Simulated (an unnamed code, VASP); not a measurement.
One calculation of Mg3Zn2O5, two programs

The input INCAR:

```
SYSTEM = Mg3Zn2O5
PREC = Accurate
ENCUT = 600
EDIFF = 1E-7
ISMEAR = 0
SIGMA = 0.1
LREAL = .False.
LASPH = .True.
NELM = 100
ALGO = Normal
ISIF = 3
LWAVE = .False.
LCHARG = .False.
GGA = PE
IBRION = 2
NSW = 80
EDIFFG = -0.025
```

KPOINTS

```
Automatic mesh
0
Gamma
  4 4 4
  0 0 0
```

Contents of POSCAR:

```
Mg3Zn2O5
1.0
    0.0046107909     -2.9702705426      0.0090882939
    3.0213461738     -0.0046107909      0.0062530597
   -1.4908594886      1.4552925780     10.7333296239
Mg Zn O
3 2 5
Direct
    0.6414339718      0.6345527353      0.1958568732
   -0.0112910182     -0.0224326551      0.0046404208
    0.4415230778      0.4064761633      0.8121511257
    0.7898461544      0.8259428412      0.5996796091
    0.2087892303      0.1847178295      0.4037442879
    0.4717794718      0.4750959699      0.9960849063
    0.9056156015      0.8734013148      0.7907465867
    0.2577889359      0.3259803226      0.6052007329
    0.6795745599      0.7163506686      0.3858281760
    0.1149400148      0.0799148101      0.2060672814
```

Input for the unnamed code:

```yaml
crystal:
  lattice:
    - [0.0046107909, -2.9702705426, 0.0090882939]
    - [3.0213461738, -0.0046107909, 0.0062530597]
    - [-1.4908594886, 1.455292578, 10.7333296239]
  atoms:
    - { symbol: Mg, position: [0.6414339718, 0.6345527353, 0.1958568732] }
    - { symbol: Mg, position: [-0.0112910182, -0.0224326551, 0.0046404208] }
    - { symbol: Mg, position: [0.4415230778, 0.4064761633, 0.8121511257] }
    - { symbol: Zn, position: [0.7898461544, 0.8259428412, 0.5996796091] }
    - { symbol: Zn, position: [0.2087892303, 0.1847178295, 0.4037442879] }
    - { symbol: O, position: [0.4717794718, 0.4750959699, 0.9960849063] }
    - { symbol: O, position: [0.9056156015, 0.8734013148, 0.7907465867] }
    - { symbol: O, position: [0.2577889359, 0.3259803226, 0.6052007329] }
    - { symbol: O, position: [0.6795745599, 0.7163506686, 0.385828176] }
    - { symbol: O, position: [0.1149400148, 0.0799148101, 0.2060672814] }
basis:
  ecutwfc: 420
kpoints:
  mp_grid: { grid: [4, 4, 4] }
hamiltonian:
  xc: pbe
scf:
  occupations: { method: gaussian, width: 0.1 }
  lower_state_search: "off"
output:
  forces: true
  stress: true
  eigenvalues: true
relax:
  adjacent_minimum: "off"
  f_tol: 0.025
  max_steps: 60
  cell: { stress_tol: 0.25 }
```

Change from the starting cell: cell x1, atoms moved at random (sigma 0.1 Å) and cell strained at random (1.5 %), then relaxed without symmetry.

Alike in both runs: task relaxation of cell and atoms; functional PBE; k mesh 4 × 4 × 4; occupations gaussian, width 0.1 eV; no spin polarisation.

|  | VASP | unnamed code |
| --- | --- | --- |
| version | VASP 6.6.1 | unnamed code |
| potentials or method | VASP PAW PBE potentials, release 64 (Mg, Zn, O) | scalar-relativistic, plane waves, PAW |
| plane-wave cutoff (eV) | 600 | 420 |
| valence electrons in the cell | 60 | 84 |

|  | VASP | unnamed code | unnamed code less VASP |
| --- | --- | --- | --- |
| gap on the k mesh at the Fermi level, each at its own relaxed structure (eV) | 2.04 | 2.07 | +0.027 |
| relaxed volume (Å³/atom) | 9.83 | 9.85 | +0.027 |
| relaxed length of the cell vector where the two differ most in proportion (Å) | 3.031 | 3.035 | +0.0036 |

VASP's potentials hold 60 valence electrons a cell and the unnamed code's 84, so a difference there can come from the potentials and not from the codes.

The k mesh is coarse, so the values compare programs but aren't converged.

How long it took:

- unnamed code: 77 s of wall time on 4 threads of an Intel Xeon at 2.5 GHz (Skylake/Cascade Lake), started by `dft run input.yaml --threads 4 --pin off --max-ram 8192MiB --backend cpu --events-out ev --progress --plain --runs-dir out`.

Each time is that of a single run on a host shared with other jobs, which can slow it. The unnamed code's time covers its whole relaxation, of 9 steps. The unnamed code was a development build.
